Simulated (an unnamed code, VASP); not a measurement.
Al2Cu in VASP and in the unnamed code

```
Al Cu
1.0
    -2.02736    2.07804    2.86699
     2.02736   -2.07804    2.86699
     2.02736    2.07804   -2.86699
Al Cu
2 1
Direct
  0.75000 0.25000 0.50000
  0.25000 0.75000 0.50000
  0.50000 0.50000 0.00000
```

Change from the starting cell: strain +0.0250 x Voigt [0, 1, 0, 0, 0, 0], atoms carried along.

Alike in both runs: task single point; functional r2SCAN; k mesh 16 × 16 × 16; occupations gaussian, width 0.15 eV; no spin polarisation.

```csv
,VASP,unnamed code
version,VASP 6.6.1,unnamed code
potentials or method,"VASP PAW PBE potentials, release 64 (Al, Cu)","scalar-relativistic, plane waves, PAW"
plane-wave cutoff (eV),520,500
valence electrons in the cell,17,25
```

```tsv
	VASP	unnamed code	unnamed code less VASP
gap on the k mesh at the Fermi level (eV)	none	none	-
pressure (GPa)	-2.5	-2.4	+0.10
traceless stress, the component that is largest in VASP (GPa)	-2.61	-2.62	-0.011
rms of the force components (eV/Å)	0.050	0.050	+0.0003
```

VASP's potentials were made for PBE, not for r2SCAN. Atom by atom the forces differ by 0.000 eV/Å (rms over components). A gap of «none» marks a metal or a gap that the smearing closes. VASP's potentials hold 17 valence electrons a cell and the unnamed code's 25, so a difference there can come from the potentials and not from the codes.

How long it took:

|  | VASP | unnamed code |
| --- | --- | --- |
| wall time | not given | 44 s |
| run on | 1 core | 1 thread |
| processor | Intel Xeon 6975P-C (Granite Rapids) | Intel Xeon at 2.7 GHz |
| launch command | `mpirun -np 1 vasp_std > vasp.out` | `dft run input.yaml --threads 1 --pin off --max-ram 2560MiB --backend cpu --events-out ev --progress --plain --runs-dir out` |

Each run was timed once on a host shared with other jobs, which can slow it. A time includes anything else that the run computed. The unnamed code was a development build.
